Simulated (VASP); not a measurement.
Input of a VASP 6.6.1 run:

File INCAR:

```
AGGAC = 1.0 ; AGGAX = 1.0
ALDAC = 0.0 ; ALDAX = 1.0
ALGO = Normal ; EDIFF = 1E-6
ENCUT = 820 ; GGA = B5
GGA_COMPAT = F ; ISIF = 2
ISMEAR = 0 ; LASPH = T
LCHARG = F ; LDAU = T
LDAUJ = 0.34 0 ; LDAUL = 2 -1
LDAUPRINT = 1 ; LDAUTYPE = 1
LDAUU = 5.8 0 ; LMAXMIX = 4
LREAL = F ; LWAVE = F
NBANDS = 37 ; NELM = 200
PREC = Accurate ; SIGMA = 0.1
```

Contents of KPOINTS:

```
k-points
0
Gamma
  2 2 2
```

POSCAR

```
In3Cu
1.0
    4.4827670000      0.0000000000      0.0000000000
    0.0000000000      4.4827670000      0.0000000000
    0.0000000000      0.0000000000      4.4827670000
In Cu
3 1
Direct
    0.0000000000      0.5000000000      0.5000000000
    0.5000000000      0.0000000000      0.5000000000
    0.5000000000      0.5000000000      0.0000000000
    0.0000000000      0.0000000000      0.0000000000
```

Potentials or basis: VASP PAW PBE potentials, release 64 (In_d, Cu_sv_GW).

Command:

```bash
$ cat potpaw_PBE.64/In_d/POTCAR potpaw_PBE.64/Cu_sv_GW/POTCAR > POTCAR
$ mpirun -np 1 vasp_std > vasp.out
```

(1) Estimate the pressure.

(2) Predict the band gap on the k mesh.

Answers

(1) 7.5 GPa.

(2) zero (bands 29 and 30 overlap by 4.24 eV).

Caveat: the k points lie up to 0.70 Å⁻¹ apart, too coarse for converged energies and pressures of a metal; the PAW data sets were made with another functional, which shifts forces and pressure a little; spin-orbit coupling is left out, which moves the levels of the heavy elements; U without spin polarisation on a metal has little footing; the U is typed as a test and isn't derived for this compound.

Run time: the BLYP+U single point behind this (4 atoms in its input) took 60 s (wall time) on one MPI rank of Intel Xeon Platinum 8259CL (Skylake/Cascade Lake). The host was shared with other jobs, which can slow a run.
